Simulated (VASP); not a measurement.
Write the native input for VASP 6.6.1 that does the following.

* Task: single point
* Functional: PBE
* Dispersion: D3(BJ)
* Potentials or basis: VASP PAW PBE potentials, release 64 (Hf_pv, O, C, H)
* Cutoff: 520 eV
* k mesh: 1 × 1 × 1
* Occupations: gaussian, width 0.03 eV
* Spin: no spin polarisation
* Dipole correction: no
* Further INCAR settings: LREAL = Auto; ALGO = Normal; EDIFF = 1e-06; NBANDS = 353; NELMDL = -8

The structure of Hf27H4CO55 lies in POSCAR:

```
Hf27H4CO55
1.0
   10.7763073453      0.0000000000      0.0000000000
    5.3881536726      9.3325559200      0.0000000000
    0.0000000000      0.0000000000     22.8323484187
Hf O C H
27 55 1 4
Direct
    0.1111111100      0.1111111100      0.1416076300
    0.4444444400      0.1111111100      0.1416076300
    0.7777777800      0.1111111100      0.1416076300
    0.1111111100      0.4444444400      0.1416076300
    0.4444444400      0.4444444400      0.1416076300
    0.7777777800      0.4444444400      0.1416076300
    0.1111111100      0.7777777800      0.1416076300
    0.4444444400      0.7777777800      0.1416076300
    0.7777777800      0.7777777800      0.1416076300
    0.8898028169      0.2215695461      0.2671160424
    0.2183436297      0.2241464514      0.2679503729
    0.5549627639      0.2232831262      0.2681033496
    0.8898262124      0.5552579553      0.2671180520
    0.2235226300      0.5599318459      0.2696298438
    0.5539519337      0.5563646589      0.2673178420
    0.8894957350      0.8885725125      0.2668927926
    0.2234883021      0.8832522291      0.2695845250
    0.5550020139      0.8883631939      0.2681265012
   -0.0038813996      0.0057727586      0.3949460022
    0.3354638568      0.0020059859      0.3966480123
    0.6738485833     -0.0036666412      0.3913754926
   -0.0000962918      0.3333301688      0.3935290874
    0.3353887346      0.3291355737      0.3967094498
    0.6685952966      0.3289263218      0.3945891919
   -0.0038231821      0.6647890990      0.3949019949
    0.3530376377      0.6568712937      0.4035159802
    0.6688852302      0.6685967331      0.3946688354
    0.1134224368      0.1096312536      0.4281475575
    0.4334501813      0.1166323411      0.4316242716
    0.7738900211      0.1147355980      0.4285042707
    0.1135885114      0.4435965561      0.4281471660
    0.4572878122      0.4230795053      0.4282363678
    0.7791066290      0.4439877836      0.4284407264
    0.0335107376      0.8165803917      0.4486531158
    0.4574660828      0.7860568260      0.4281998173
    0.7738515663      0.7779681724      0.4284430256
    0.8888888900      0.2222222200      0.1737214900
    0.2222222200      0.2222222200      0.1737214900
    0.5555555600      0.2222222200      0.1737214900
    0.8888888900      0.5555555600      0.1737214900
    0.2222222200      0.5555555600      0.1737214900
    0.5555555600      0.5555555600      0.1737214900
    0.8888888900      0.8888888900      0.1737214900
    0.2222222200      0.8888888900      0.1737214900
    0.5555555600      0.8888888900      0.1737214900
    0.0023607419      0.0015628445      0.3000584724
    0.3274044615     -0.0087937944      0.3043068479
    0.6721552082     -0.0027577822      0.2965917717
   -0.0032650857      0.3348968217      0.3008293481
    0.3274828214      0.3479748058      0.3043376122
    0.6654523604      0.3344885478      0.3015979487
    0.0023114968      0.6628402003      0.3000103854
    0.3381711062      0.6643032485      0.2941692882
    0.6654331046      0.6666635218      0.3016804633
    0.1115904779      0.1135227808      0.2354116338
    0.4387184735      0.1139609135      0.2388996404
    0.7781032037      0.1134278113      0.2354822461
    0.1115912762      0.4415255208      0.2354437167
    0.4472667648      0.4399696023      0.2346290437
    0.7779938560      0.4443531244      0.2351889206
    0.1083197073      0.7791990500      0.2353110052
    0.4473325624      0.7793988167      0.2346210700
    0.7780512342      0.7751031490      0.2354938261
    0.8907294539      0.2205183576      0.3628037565
    0.2222528596      0.2221592169      0.3607880677
    0.5565980908      0.2109545704      0.3604141951
    0.8909700075      0.5553423824      0.3627510587
    0.2136549097      0.5858251052      0.3696026289
    0.5533011192      0.5565314901      0.3648117646
    0.8898710564      0.8884009980      0.3602797620
    0.2137337277      0.8672988982      0.3696933668
    0.5563483463      0.8993787465      0.3604018783
    0.0000000000      0.0000000000      0.1094937700
    0.3333333300      0.0000000000      0.1094937700
    0.6666666700      0.0000000000      0.1094937700
    0.0000000000      0.3333333300      0.1094937700
    0.3333333300      0.3333333300      0.1094937700
    0.6666666700      0.3333333300      0.1094937700
    0.0000000000      0.6666666700      0.1094937700
    0.3333333300      0.6666666700      0.1094937700
    0.6666666700      0.6666666700      0.1094937700
    0.2936967707      0.6863400080      0.4872076881
    0.3700884980      0.6473688086      0.5405143196
    0.1161497152      0.7751976088      0.4761674062
    0.2949226272      0.6863356999      0.5776359649
    0.4401565362      0.6945057758      0.5436288906
    0.4368909728      0.5298405265      0.5438135145
```

One way to write it, as run:

INCAR

```
ALGO = Normal ; EDIFF = 1E-6
ENCUT = 520 ; GGA = PE
GGA_COMPAT = F ; ISIF = 2
ISMEAR = 0 ; IVDW = 12
LASPH = T ; LCHARG = F
LREAL = Auto ; LWAVE = F
NBANDS = 353 ; NELM = 120
NELMDL = -8 ; PREC = Accurate
SIGMA = 0.03
```

KPOINTS

```
k-points
0
Gamma
  1 1 1
```

Potentials or basis: VASP PAW PBE potentials, release 64 (Hf_pv, O, C, H).

Command:

```sh
$ cat potpaw_PBE.64/Hf_pv/POTCAR potpaw_PBE.64/O/POTCAR potpaw_PBE.64/C/POTCAR potpaw_PBE.64/H/POTCAR > POTCAR
$ mpirun -np 1 vasp_gam > vasp.out
```

It gave:

- Largest force: 0.823 eV/Å
- Band gap on the k mesh: 4.07 eV
- Dispersion energy per atom: -0.169 eV

Caveat: the k points lie up to 0.67 Å⁻¹ apart; spin-orbit coupling is left out, which moves the levels of the heavy elements.

It took 70 min on 1 thread of Intel Xeon 8259CL (shared host), peak memory 2 GiB.
